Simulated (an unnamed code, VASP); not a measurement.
# One calculation of VO2, two programs

INCAR

```
SYSTEM = VO2
  PREC = Accurate
  ENCUT = 600
  EDIFF = 1E-7
  ISMEAR = -1
  SIGMA = 0.05
  LREAL = .False.
  LASPH = .True.
  NELM = 200
  ALGO = Normal
  ISIF = 3
  LWAVE = .False.
  LCHARG = .False.
  ISPIN = 2
  MAGMOM = 2 2 0 0 0 0
  LORBIT = 11
  LMAXMIX = 4
  GGA = PE
  IVDW = 13
  IBRION = 2
  NSW = 60
  EDIFFG = -0.01
  GGA_COMPAT = .False.
  NELMIN = 4
```

File KPOINTS:

```
Automatic mesh
0
Gamma
  6 6 9
  0 0 0
```

File POSCAR:

```
VO2
1.0
    4.5072020454      0.0000000000      0.0000000000
    0.0000000000      4.5072020454      0.0000000000
    0.0000000000      0.0000000000      3.0444500000
V O
2 4
Direct
    0.5000000000      0.5000000000      0.5000000000
    0.0000000000      0.0000000000      0.0000000000
    0.2003580000      0.7996420000      0.5000000000
    0.7996420000      0.2003580000      0.5000000000
    0.7003580000      0.7003580000      0.0000000000
    0.2996420000      0.2996420000      0.0000000000
```

The input input.yaml:

```yaml
crystal:
  lattice:
    - [4.5072020454, 0.0, 0.0]
    - [0.0, 4.5072020454, 0.0]
    - [0.0, 0.0, 3.04445]
  atoms:
    - { symbol: V, position: [0.5, 0.5, 0.5], spin: 2.0 }
    - { symbol: V, position: [0.0, 0.0, 0.0], spin: 2.0 }
    - { symbol: O, position: [0.200358, 0.799642, 0.5] }
    - { symbol: O, position: [0.799642, 0.200358, 0.5] }
    - { symbol: O, position: [0.700358, 0.700358, 0.0] }
    - { symbol: O, position: [0.299642, 0.299642, 0.0] }
hamiltonian:
  xc: pbe
  pseudopotentials: { kind: paw }
  dispersion: d4
magnetization:
  spin_polarized: true
kpoints:
  mp_grid: { grid: [6, 6, 9] }
scf:
  occupations: { method: fermi_dirac, width: 0.05 }
output:
  forces: true
  stress: true
relax:
  f_tol: 0.01
  max_steps: 40
  cell: { stress_tol: 0.05 }
```

Alike in both runs: task relaxation of cell and atoms; functional PBE; dispersion D4; k mesh 6 × 6 × 9; occupations fermi-dirac, width 0.05 eV; collinear spin.

|  | VASP | unnamed code |
| --- | --- | --- |
| version | VASP 6.6.1 | unnamed code |
| potentials or method | VASP PAW PBE potentials, release 64 (V_sv, O) | unnamed-code PAW |
| plane-wave cutoff (eV) | 600 | 420 |
| valence electrons in the cell | 50 | 50 |

|  | VASP | unnamed code | unnamed code less VASP |
| --- | --- | --- | --- |
| net moment per atom (μB) | 0.33 | 0.33 | 0.000 |
| size of the moment on the site where the two differ most (μB) | 1.04 | 0.82 | -0.220 |
| relaxed volume (Å³/atom) | 9.79 | 9.76 | -0.024 |
| relaxed length of the cell vector where the two differ most in proportion (Å) | 2.831 | 2.826 | -0.0047 |

Site moments also hang on the region over which each program counts them.

Noted on the unnamed code's run: the plane-wave basis is chosen anew once the cell has moved, so the energies of steps on either side of that aren't comparable.

Run times:

|  | VASP | unnamed code |
| --- | --- | --- |
| wall time | not given | 131 s |
| run on | 1 core | 2 threads |
| processor | Intel Xeon 6975P-C (Granite Rapids) | Intel Xeon at 2.5 GHz (Skylake/Cascade Lake) |
| launch command | `mpirun -np 1 vasp_std > vasp.out` | `dft run input.yaml --threads 2 --pin off --max-ram 5632MiB --backend cpu --events-out ev --progress --plain --runs-dir out` |

Each time is that of a single run on a host shared with other jobs, which can slow it. The unnamed code's time covers its whole relaxation, of 10 steps. The unnamed code was a development build.
